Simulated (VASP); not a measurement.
# AlGa3N4 (Cmm2) in VASP: a series of runs

The runs below take AlGa3N4 through single point, with LDA.

Everything below comes from runs of VASP 6.6.1. Logs are shortened: lines on timing, memory, paths and dates and some standing lists are left out, and cuts for length are marked.

**1. The cell of the first run**

It takes space group Cmm2 (No. 35, orthorhombic). Conventional cell: a = 6.324 Å, b = 6.324 Å, c = 4.472 Å, α = 90.00°, β = 90.00°, γ = 90.00°. Al (site symmetry mm2) has 4 N at 1.89 Å within 2.5 Å. Ga (site symmetry mm2) has 4 N at 1.92 to 1.98 Å within 2.6 Å. Ga (site symmetry 2) has 4 N at 1.95 Å within 2.6 Å. Within 2.5 Å of N (site symmetry m) lie 1 Al at 1.89 Å and 3 Ga at 1.95 to 1.98 Å. N (site symmetry m) has 1 Al at 1.89 Å and 3 Ga at 1.92 to 1.95 Å within 2.5 Å.

**2. Single point, LDA (atom 2 (Ga) moved -0.050 Å along Cartesian [0 0 1])**

File INCAR:

```
PREC     = Accurate       # precision mode
ENCUT    = 520            # plane-wave cutoff, eV
EDIFF    = 1E-6           # SCF threshold, eV
ISMEAR   = 0              # smearing method
SIGMA    = 0.05           # smearing width, eV
LREAL    = F              # projectors in reciprocal space
LASPH    = T              # aspherical terms in the spheres
NELM     = 100            # most SCF steps
ALGO     = Normal         # electronic algorithm
ISIF     = 2              # what is computed and relaxed
LWAVE    = F              # write WAVECAR
LCHARG   = F              # write CHGCAR
NBANDS   = 41             # bands
```

File KPOINTS:

```
Automatic mesh
0
Gamma
  6 6 6
```

File POSCAR:

```
AlGa3N4
1.0
    4.4716853600      0.0000000000      0.0000000000
    0.0000000000      4.4716853600      0.0000000000
    0.0000000000      0.0000000000      4.4716853600
Al Ga N
1 3 4
Direct
    0.0000000000      0.0000000000      0.0000000000
    0.5000000000      0.5000000000     -0.0111814665
    0.5000000000      0.0000000000      0.5000000000
    0.0000000000      0.5000000000      0.5000000000
    0.7557144200      0.7557144200      0.2442855800
    0.7557144200      0.2442855800      0.7557144200
    0.2442855800      0.7557144200      0.7557144200
    0.2442855800      0.2442855800      0.2442855800
```

Potentials or basis: VASP PAW LDA potentials, release 64 (Al, Ga_d, N).

Command:

```sh
$ cat potpaw_LDA.64/Al/POTCAR potpaw_LDA.64/Ga_d/POTCAR potpaw_LDA.64/N/POTCAR > POTCAR
$ mpirun -np 1 vasp_std > vasp.out
```

OUTCAR:

```text
PREC = Accurate
   ENCUT = 520
   EDIFF = 1E-6
   ISMEAR = 0
   LREAL = F
   LASPH = T
   NELM = 100
   ISIF = 2

 ion  position               nearest neighbor table
   1  0.000  0.000  0.000-   5 1.89   6 1.89   7 1.89   8 1.89
   2  0.500  0.500  0.989-   6 1.92   7 1.92   5 1.98   8 1.98
   3  0.500  0.000  0.500-   5 1.95   6 1.95   7 1.95   8 1.95
   4  0.000  0.500  0.500-   5 1.95   6 1.95   7 1.95   8 1.95
   5  0.756  0.756  0.244-   1 1.89   3 1.95   4 1.95   2 1.98
   6  0.756  0.244  0.756-   1 1.89   2 1.92   3 1.95   4 1.95
   7  0.244  0.756  0.756-   1 1.89   2 1.92   3 1.95   4 1.95
   8  0.244  0.244  0.244-   1 1.89   3 1.95   4 1.95   2 1.98

  LATTYP: Found a simple cubic cell.
 ALAT       =     4.4716853600

  Lattice vectors:

 A1 = (   4.4716853600,   0.0000000000,   0.0000000000)
 A2 = (   0.0000000000,   4.4716853600,   0.0000000000)
 A3 = (   0.0000000000,   0.0000000000,   4.4716853600)

Analysis of symmetry for initial positions (statically):
=====================================================================
 Subroutine PRICEL returns:
 Original cell was already a primitive cell.

 Routine SETGRP: Setting up the symmetry group for a
 simple cubic supercell.

 Subroutine GETGRP returns: Found  4 space group operations
 (whereof  4 operations were pure point group operations)
 out of a pool of 48 trial point group operations.

The static configuration has the point symmetry C_2v.

Analysis of symmetry for dynamics (positions and initial velocities):
=====================================================================
 Subroutine PRICEL returns:
 Original cell was already a primitive cell.

 Routine SETGRP: Setting up the symmetry group for a
 simple cubic supercell.

 Subroutine GETGRP returns: Found  4 space group operations
 (whereof  4 operations were pure point group operations)
 out of a pool of 48 trial point group operations.

The dynamic configuration has the point symmetry C_2v.

 Subroutine INISYM returns: Found  4 space group operations
 (whereof  4 operations are pure point group operations),
 and found     1 'primitive' translations

----------------------------------------------------------------------------------------

                                     Primitive cell

  volume of cell :      89.4157

  direct lattice vectors                    reciprocal lattice vectors
     4.471685360  0.000000000  0.000000000     0.223629330  0.000000000  0.000000000
[... 98 lines left out ...]
   EDIFF  = 0.1E-05   stopping-criterion for ELM
   LREAL  =      F    real-space projection
   EDIFFG = 0.1E-04   stopping-criterion for IOM
   NSW    =      0    number of steps for IOM
   IBRION =     -1    ionic relax: 0-MD 1-quasi-New 2-CG
   NFREE  =      0    steps in history (QN), initial steepest desc. (CG)
   ISIF   =      2    stress and relaxation
   ISYM   =      2    0-nonsym 1-usesym 2-fastsym
   POTIM  = 0.5000    time-step for ionic-motion
   TEBEG  =    0.0;   TEEND  =   0.0 temperature during run
   PSTRESS=    0.0 pullay stress
   NELECT =      62.0000    total number of electrons
   NUPDOWN=      -1.0000    fix difference up-down
   EMIN   =  10.00;   EMAX   =-10.00  energy-range for DOS
   EFERMI =   0.00;   METHOD = LEGACY
   ISMEAR =     0;   SIGMA  =   0.05  broadening in eV -4-tet -1-fermi 0-gaus
   EFERMI_NEDOS =   21; number of points for ismear=-14 and -15
   IALGO  =     38    algorithm
   IMIX   =      4    mixing-type and parameters
     AMIX     =   0.40;   BMIX     =  1.00
     AMIX_MAG =   1.60;   BMIX_MAG =  1.00
  volume/ion in A,a.u.               =      11.18        75.43
  Fermi-wavevector in a.u.,A,eV,Ry     =   1.448997  2.738207 28.566688  2.099592
  Thomas-Fermi vector in A             =   2.566774
   LORBIT       =      0    0 simple, 1 ext, 2 COOP (PROOUT), +10 PAW based schemes
   GGA     = CA    functional components
   LHFCALC =     F    Hartree Fock is set to
   AEXX    =    0.0000 exact exchange contribution
   IVDW    =     0    specifies the selected vdW correction
   LEPSILON=     F    determine dielectric tensor
   LRPA    =     F    only Hartree local field effects (RPA)
 non-spin polarized calculation
 Gauss-broadening in eV      SIGMA  =   0.05
  energy-cutoff  :      520.00
  volume of cell :       89.42
 maximum number of plane-waves:      2469
 NGX is ok and might be reduce to    36

 number of electron      61.9999969 magnetization

 Free energy of the ion-electron system (eV)
  ---------------------------------------------------
  ext. energy  EPLUGINS =         0.00000000
  ---------------------------------------------------
  free energy    TOTEN  =       -58.14356837 eV

  energy without entropy =      -58.14356837  energy(sigma->0) =      -58.14356837

 E-fermi :   5.4517     XC(G=0): -11.9261

 val. band max:        5.1713702794   @ k =   0.0000   0.0000   0.0000
 cond. band min:       7.5046553981   @ k =   0.0000   0.0000   0.0000
 fundamental gap:      2.3332851187
 Fermi energy:         5.4516560990

 k-point     1 :       0.0000    0.0000    0.0000
  band No.  band energies     occupation
      1     -10.3870      2.00000
      2      -9.2904      2.00000
      3      -9.2179      2.00000
      4      -9.1555      2.00000
      5      -8.1211      2.00000
      6      -8.1007      2.00000
[... 1045 lines left out ...]
     40      14.8439      0.00000
     41      14.8652      0.00000

 [... further k-points ...]
[... 5 lines left out ...]
  --------------------------------------------------------------------------------------
  -------------------------------------------------------------------------------------
  Total       -2.6793497     -2.6793497     -2.7528048     -0.3593580      0.0000000      0.0000000
  in kB      -48.0093987    -48.0093987    -49.3255890     -6.4390849      0.0000000      0.0000000
  external PRESSURE =     -48.4481288 kB  Pullay stress =       0.0000000 kB

 VOLUME and BASIS-vectors are now :
 -----------------------------------------------------------------------------
  energy-cutoff  :      520.00
  volume of cell :       89.42
      direct lattice vectors                 reciprocal lattice vectors
     4.471685360  0.000000000  0.000000000     0.223629330  0.000000000  0.000000000
     0.000000000  4.471685360  0.000000000     0.000000000  0.223629330  0.000000000
     0.000000000  0.000000000  4.471685360     0.000000000  0.000000000  0.223629330

 POSITION                                       TOTAL-FORCE (eV/Angst)
 -----------------------------------------------------------------------------------
      0.00000      0.00000      0.00000         0.000000      0.000000      0.153812
      2.23584      2.23584      4.42169         0.000000      0.000000      0.848687
      2.23584      0.00000      2.23584         0.000000      0.000000     -0.223670
      0.00000      2.23584      2.23584         0.000000      0.000000     -0.223670
      3.37932      3.37932      1.09237        -0.174660     -0.174660     -0.046806
      3.37932      1.09237      3.37932         0.026748     -0.026748     -0.230773
      1.09237      3.37932      3.37932        -0.026748      0.026748     -0.230773
      1.09237      1.09237      1.09237         0.174660      0.174660     -0.046806
 -----------------------------------------------------------------------------------
    total drift:                               -0.000000     -0.000000      0.000254

  FREE ENERGIE OF THE ION-ELECTRON SYSTEM (eV)
  ---------------------------------------------------
  free  energy   TOTEN  =       -58.1435683682 eV

  energy  without entropy=      -58.1435683682  energy(sigma->0) =      -58.14356837
```

OSZICAR:

```text
N       E                     dE             d eps       ncg     rms          rms(c)
DAV:   1     0.621238778226E+03    0.62124E+03   -0.28207E+04  4857   0.255E+03
DAV:   2     0.432304883000E+02   -0.57801E+03   -0.53908E+03  4616   0.632E+02
DAV:   3    -0.599580448676E+02   -0.10319E+03   -0.10032E+03  4826   0.190E+02
DAV:   4    -0.667299068437E+02   -0.67719E+01   -0.67151E+01  5789   0.515E+01
DAV:   5    -0.668998359183E+02   -0.16993E+00   -0.16971E+00  5208   0.796E+00    0.156E+01
DAV:   6    -0.581155151176E+02    0.87843E+01   -0.26974E+01  7844   0.596E+01    0.464E+00
DAV:   7    -0.582722650379E+02   -0.15675E+00   -0.37271E+00  5093   0.103E+01    0.380E+00
DAV:   8    -0.581840329001E+02    0.88232E-01   -0.62171E-01  6812   0.678E+00    0.117E+00
DAV:   9    -0.581427490608E+02    0.41284E-01   -0.17192E-01  6660   0.502E+00    0.452E-01
DAV:  10    -0.581436257305E+02   -0.87667E-03   -0.15071E-02  5140   0.729E-01    0.199E-01
DAV:  11    -0.581435709959E+02    0.54735E-04   -0.20216E-03  6636   0.674E-01    0.294E-02
DAV:  12    -0.581435671321E+02    0.38638E-05   -0.29685E-04  6612   0.299E-01    0.165E-02
DAV:  13    -0.581435675840E+02   -0.45196E-06   -0.35927E-05  7628   0.809E-02    0.737E-03
DAV:  14    -0.581435683857E+02   -0.80170E-06   -0.12744E-05  5475   0.387E-02    0.212E-03
DAV:  15    -0.581435683682E+02    0.17510E-07   -0.95085E-07  3501   0.106E-02
   1 F= -.58143568E+02 E0= -.58143568E+02  d E =-.295919E-17
```

It took 3.5 min on 1 thread of Intel Xeon Platinum 8488C (Sapphire Rapids), shared host; peak memory 0.27 GiB.

Results:

```yaml
Free_energy: -58.1436 eV
Pressure: -4.8 GPa
Largest_force: 0.849 eV/Å
Band_gap_on_the_k_mesh: 2.33 eV
```

Forces on the atoms (eV/Å):
```
Al   0.000  0.000  0.154
Ga   0.000  0.000  0.849
Ga   0.000  0.000 -0.224
Ga   0.000  0.000 -0.224
N   -0.175 -0.175 -0.047
N    0.027 -0.027 -0.231
N   -0.027  0.027 -0.231
N    0.175  0.175 -0.047
```

Caveat: the cell differs from its parent crystal (atom 2 (Ga) moved -0.050 Å along Cartesian [0 0 1]); the cell stands under tension.

**3. Single point, LDA (atom 2 (Ga) moved +0.025 Å along Cartesian [0 0 1])**

File INCAR:

```
SYSTEM = AlGa3N4
ALGO     = Normal         ! electronic algorithm
EDIFF    = 1E-7           ! SCF threshold, eV
ENCUT    = 520            ! plane-wave cutoff, eV
GGA      = CA             ! functional
ISIF     = 2              ! what is computed and relaxed
ISMEAR   = 0              ! smearing method
LASPH    = .TRUE.         ! aspherical terms in the spheres
LCHARG   = .FALSE.        ! write CHGCAR
LREAL    = .FALSE.        ! projectors in reciprocal space
LWAVE    = .FALSE.        ! write WAVECAR
NBANDS   = 41             ! bands
NELM     = 100            ! most SCF steps
PREC     = Accurate       ! precision mode
SIGMA    = 0.05           ! smearing width, eV
```

File KPOINTS:

```
k-points
0
G
  6 6 6
  0 0 0
```

POSCAR, as its differences from that of step 2:

```diff
@@ -9,3 +9,3 @@
     0.0000000000      0.0000000000      0.0000000000
-    0.5000000000      0.5000000000     -0.0111814665
+    0.5000000000      0.5000000000      0.0055907332
     0.5000000000      0.0000000000      0.5000000000
```

Potentials or basis: VASP PAW LDA potentials, release 64 (Al, Ga_d, N).

Command:

```sh
$ cat potpaw_LDA.64/Al/POTCAR potpaw_LDA.64/Ga_d/POTCAR potpaw_LDA.64/N/POTCAR > POTCAR
$ mpirun -np 1 vasp_std > vasp.out
```

Wall time 4 min (1 thread of Intel Xeon Platinum 8488C (Sapphire Rapids), shared host); peak memory 0.27 GiB.

It converged, with:

| Item | Value |
| --- | --- |
| Free energy | -58.1595 eV |
| Pressure | -4.9 GPa |
| Largest force | 0.425 eV/Å |
| Band gap on the k mesh | 2.35 eV |

Forces on the atoms (eV/Å):
```
Al   0.000  0.000 -0.077
Ga   0.000  0.000 -0.425
Ga   0.000  0.000  0.112
Ga   0.000  0.000  0.112
N   -0.032 -0.032  0.157
N   -0.133  0.133 -0.017
N    0.133 -0.133 -0.017
N    0.032  0.032  0.157
```

Stress tensor (GPa, compression positive):
```
-4.88  0.32  0.00
 0.32 -4.88  0.00
 0.00  0.00 -4.92
```

Levels at points of the mesh, in eV from the valence-band top:
| k point | band 28 | band 29 | band 30 | band 31 | band 32 | band 33 | band 34 | band 35 |
| --- | --- | --- | --- | --- | --- | --- | --- | --- |
| (0.00, 0.00, 0.00) | -2.45 | -0.02 | -0.01 | 0.00 | 2.35 | 3.30 | 3.36 | 3.42 |
| (0.50, 0.00, 0.00) | -1.48 | -1.48 | -1.20 | -1.20 | 4.84 | 4.94 | 6.13 | 6.13 |
| (0.00, 0.00, 0.50) | -1.54 | -1.44 | -1.23 | -1.17 | 4.83 | 4.95 | 6.09 | 6.17 |
| (0.50, 0.50, 0.00) | -1.01 | -1.00 | -0.89 | -0.62 | 6.55 | 6.75 | 6.75 | 7.20 |
| (0.00, 0.50, 0.50) | -1.00 | -0.95 | -0.95 | -0.62 | 6.55 | 6.75 | 6.75 | 7.20 |
| (0.50, 0.50, 0.50) | -0.75 | -0.72 | -0.68 | -0.65 | 4.87 | 4.87 | 4.88 | 6.13 |

Caveat: the cell differs from its parent crystal (atom 2 (Ga) moved +0.025 Å along Cartesian [0 0 1]); the cell stands under tension.

**4. Single point, LDA (atom 2 (Ga) moved +0.087 Å along Cartesian [0 0 1])**

File INCAR:

```
PREC = Accurate ; ENCUT = 520
EDIFF = 1E-6 ; ISMEAR = 0
SIGMA = 0.05 ; LREAL = F
LASPH = T ; NELM = 100
ALGO = Normal ; ISIF = 2
LWAVE = F ; LCHARG = T
GGA = CA ; LELF = T
LVHAR = T ; NBANDS = 41
```

File KPOINTS:

```
regular mesh
0
Gamma
  6 6 6
```

POSCAR, as its differences from that of step 3:

```diff
@@ -9,3 +9,3 @@
     0.0000000000      0.0000000000      0.0000000000
-    0.5000000000      0.5000000000      0.0055907332
+    0.5000000000      0.5000000000      0.0195675664
     0.5000000000      0.0000000000      0.5000000000
```

Command:

```sh
$ cat potpaw_LDA.64/Al/POTCAR potpaw_LDA.64/Ga_d/POTCAR potpaw_LDA.64/N/POTCAR > POTCAR
$ mpirun -np 1 vasp_std > vasp.out
```

It took 3.6 min on 1 thread of Intel Xeon Platinum 8488C (Sapphire Rapids), shared host; peak memory 0.27 GiB.

The run converged. Its results:

- Free energy: -58.0999 eV
- Pressure: -4.7 GPa
- Largest force: 1.478 eV/Å
- Band gap on the k mesh: 2.30 eV

Forces on the atoms (eV/Å):
```
Al   0.000  0.000 -0.269
Ga   0.000  0.000 -1.478
Ga   0.000  0.000  0.391
Ga   0.000  0.000  0.391
N    0.126  0.126  0.347
N   -0.228  0.228  0.135
N    0.228 -0.228  0.135
N   -0.126 -0.126  0.347
```

Stress tensor (GPa, compression positive):
```
-4.52  1.13  0.00
 1.13 -4.52  0.00
 0.00  0.00 -4.92
```

Levels at points of the mesh, in eV from the valence-band top:
```tsv
k point	band 29	band 30	band 31	band 32	band 33	band 34
(0.00, 0.00, 0.00)	-0.07	-0.04	0.00	2.30	3.10	3.34
(0.50, 0.00, 0.00)	-1.51	-1.23	-1.23	4.78	4.88	6.11
(0.00, 0.00, 0.50)	-1.44	-1.24	-1.12	4.72	4.99	5.95
(0.50, 0.50, 0.00)	-1.06	-0.77	-0.63	6.48	6.69	6.70
(0.00, 0.50, 0.50)	-1.00	-0.97	-0.62	6.48	6.72	6.74
(0.50, 0.50, 0.50)	-0.76	-0.64	-0.57	4.82	4.83	4.86
```

Caveat: the cell differs from its parent crystal (atom 2 (Ga) moved +0.087 Å along Cartesian [0 0 1]); the cell stands under tension; forces of over 1 eV/Å act on the atoms, so gaps and moduli don't describe the material at rest.

**5. Single point, LDA (atom 2 (Ga) moved +0.062 Å along Cartesian [0 0 1])**

File INCAR:

```
ALGO     = Normal         # electronic algorithm
EDIFF    = 1E-7           # SCF threshold, eV
ENCUT    = 520            # plane-wave cutoff, eV
GGA      = CA             # functional
ISIF     = 2              # what is computed and relaxed
ISMEAR   = 0              # smearing method
LASPH    = T              # aspherical terms in the spheres
LCHARG   = T              # write CHGCAR
LELF     = T              # ELF
LREAL    = F              # projectors in reciprocal space
LVHAR    = T            
LWAVE    = F              # write WAVECAR
NBANDS   = 41             # bands
NELM     = 60             # most SCF steps
PREC     = Accurate       # precision mode
SIGMA    = 0.05           # smearing width, eV
```

File KPOINTS:

```
k-points
0
Gamma
  6 6 6
```

POSCAR, as its differences from that of step 4:

```diff
@@ -9,3 +9,3 @@
     0.0000000000      0.0000000000      0.0000000000
-    0.5000000000      0.5000000000      0.0195675664
+    0.5000000000      0.5000000000      0.0139768331
     0.5000000000      0.0000000000      0.5000000000
```

Command:

```sh
$ cat potpaw_LDA.64/Al/POTCAR potpaw_LDA.64/Ga_d/POTCAR potpaw_LDA.64/N/POTCAR > POTCAR
$ mpirun -np 1 vasp_std > vasp.out
```

Run time: 3.1 min. Hardware: 1 thread of Intel Xeon Platinum 8488C (Sapphire Rapids), shared host; peak memory 0.27 GiB.

It converged, with:

```yaml
Free_energy: -58.1316 eV
Pressure: -4.8 GPa
Largest_force: 1.059 eV/Å
Band_gap_on_the_k_mesh: 2.32 eV
```

Forces on the atoms (eV/Å):
```
Al   0.000  0.000 -0.192
Ga   0.000  0.000 -1.059
Ga   0.000  0.000  0.280
Ga   0.000  0.000  0.280
N    0.058  0.058  0.269
N   -0.194  0.194  0.077
N    0.194 -0.194  0.077
N   -0.058 -0.058  0.269
```

Stress tensor (GPa, compression positive):
```
-4.73  0.81  0.00
 0.81 -4.73  0.00
 0.00  0.00 -4.93
```

Levels at points of the mesh, in eV from the valence-band top:
| k point | band 28 | band 29 | band 30 | band 31 | band 32 | band 33 | band 34 | band 35 |
| --- | --- | --- | --- | --- | --- | --- | --- | --- |
| (0.00, 0.00, 0.00) | -2.42 | -0.05 | -0.03 | 0.00 | 2.32 | 3.18 | 3.35 | 3.49 |
| (0.50, 0.00, 0.00) | -1.50 | -1.50 | -1.22 | -1.22 | 4.81 | 4.91 | 6.12 | 6.12 |
| (0.00, 0.00, 0.50) | -1.64 | -1.42 | -1.26 | -1.14 | 4.77 | 4.97 | 6.01 | 6.21 |
| (0.50, 0.50, 0.00) | -1.13 | -1.03 | -0.82 | -0.62 | 6.52 | 6.72 | 6.73 | 7.17 |
| (0.00, 0.50, 0.50) | -1.02 | -0.98 | -0.96 | -0.62 | 6.51 | 6.73 | 6.74 | 7.15 |
| (0.50, 0.50, 0.50) | -0.79 | -0.75 | -0.66 | -0.60 | 4.84 | 4.85 | 4.87 | 6.11 |

Caveat: the cell differs from its parent crystal (atom 2 (Ga) moved +0.062 Å along Cartesian [0 0 1]); the cell stands under tension; forces of over 1 eV/Å act on the atoms, so gaps and moduli don't describe the material at rest.

(Continued in part 2 of 2.)
